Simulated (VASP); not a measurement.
PdSeS, 3 atoms in the cell. The cell holds a slab with vacuum, 3 atoms: a = 3.598 Å, b = 3.598 Å, c = 29.930 Å, α = 90.00°, β = 90.00°, γ = 120.00°. 

- Program: VASP 6.6.1
- Task: single point
- Functional: PBE
- Potentials or basis: VASP PAW PBE potentials, release 64 (Pd, S, Se)
- Cutoff: 400 eV
- k mesh: 6 × 6 × 1
- Occupations: fermi-dirac, width 0.5 eV
- Spin: no spin polarisation
- Dipole correction: yes
- Further INCAR settings: ALGO = Normal; EDIFF = 1e-06; NBANDS = 18; NELMDL = -8

Potentials or basis: VASP PAW PBE potentials, release 64 (Pd, S, Se).

Run with:

```sh
$ cat potpaw_PBE.64/Pd/POTCAR potpaw_PBE.64/S/POTCAR potpaw_PBE.64/Se/POTCAR > POTCAR
$ mpirun -np 1 vasp_std > vasp.out
```

Hardware: 1 thread of Intel Xeon 8481C, on a shared host.

**Question.** How long does it take, and how much memory?

**Answer.** It took 58 s on 1 thread of Intel Xeon 8481C, with other jobs on the host, peak memory 0.33 GiB. Counts: scf iterations 27, k points 7.
